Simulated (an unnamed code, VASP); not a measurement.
# Two plane-wave programs on C

```
CELL_PARAMETERS angstrom
3.34383 0.00000 0.00000
-1.67191 2.89584 0.00000
0.00000 0.00000 2.04977
ATOMIC_POSITIONS crystal
C 0.00000 0.00000 0.00000
C 0.33333 0.66667 0.50000
C 0.66667 0.33333 0.50000
```

Alike in both runs: task relaxation of cell and atoms; functional BLYP; k mesh 11 × 11 × 15; occupations fermi-dirac, width 0.1 eV; no spin polarisation.

```csv
,VASP,unnamed code
version,VASP 6.6.1,unnamed code
potentials or method,"VASP PAW PBE potentials, release 64 (C_h)","plane waves (420 eV) with PAW, scalar-relativistic"
plane-wave cutoff (eV),1300,420
valence electrons in the cell,12,12
```

VASP gave:

```
relaxed volume (Å³/atom)                                                      : 10.60
relaxed length of the cell vector where the two differ most in proportion (Å) : 5.357
```

Task: What did the unnamed code give for the same quantities?

Result: Relaxed volume (Å³/atom): 16.86; relaxed length of the cell vector where the two differ most in proportion (Å): 6.744.

VASP's potentials were made for PBE, not for BLYP. One of these differences is far larger than is usual between the two programs; its cause wasn't traced.

Noted on VASP's run: the volume moved by over 15 %.
